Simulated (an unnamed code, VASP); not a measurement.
LiH4IO2 in VASP and in the unnamed code

```xyz
16
Lattice="5.4540 0.0000 0.0000 2.6712 6.2990 0.0000 1.1240 3.0893 6.1460" Properties=species:S:1:pos:R:3 pbc="T T T"
Li    3.2474    4.0615    2.9750
Li    6.0018    5.3268    3.1711
H     7.3052    5.1718    0.9554
H     1.9439    4.2165    5.1906
H     2.6979    6.2258    1.7376
H     6.5512    3.1625    4.4084
H     5.0068    4.2904    0.9705
H     4.2423    5.0980    5.1755
H     5.4800    3.1153    1.8496
H     3.7692    6.2731    4.2965
I     1.9558    1.5111    1.3519
I     7.2933    7.8772    4.7942
O     7.6177    5.4032    1.8637
O     1.6314    3.9852    4.2824
O     4.9669    3.9595    1.8979
O     4.2823    5.4289    4.2482
```

Alike in both runs: task electric field gradients; functional r2SCAN; k mesh 5 × 4 × 4; occupations fermi-dirac, width 0.02 eV; no spin polarisation.

```csv
,VASP,unnamed code
version,VASP 6.6.1,unnamed code
potentials or method,"VASP PAW PBE potentials, release 64 (Li_sv, H, I, O)","plane-wave PAW, scalar-relativistic"
plane-wave cutoff (eV),720,500
valence electrons in the cell,52,72
```

```csv
,VASP,unnamed code,unnamed code less VASP
gap on the k mesh at the Fermi level (eV),4.42,4.42,-0.003
pressure (GPa),-1.2,-1.1,+0.08
"traceless stress, the component that is largest in VASP (GPa)",-0.23,-0.29,-0.063
rms of the force components (eV/Å),0.176,0.233,+0.0570
size of Vzz on the site where it differs most (V/Å²),140.3,142.9,+2.59
```

VASP's potentials were made for PBE, not for r2SCAN. Atom by atom the forces differ by 0.061 eV/Å (rms over components). VASP's potentials hold 52 valence electrons a cell and the unnamed code's 72, so a difference there can come from the potentials and not from the codes.

Neither program's run includes spin-orbit coupling.

Cost of the runs:

|  | VASP | unnamed code |
| --- | --- | --- |
| wall time | not given | 95 s |
| run on | 1 core | 1 thread |
| processor | Intel Xeon 6975P-C (Granite Rapids) | Arm Neoverse V1 |
| launch command | `mpirun -np 1 vasp_std > vasp.out` | `dft run input.yaml --threads 1 --pin off --max-ram 3072MiB --backend cpu --events-out ev --progress --plain --runs-dir out` |

Each run was timed once on a shared host, so it is rough. A time includes anything else that the run computed. The unnamed code was a development build.
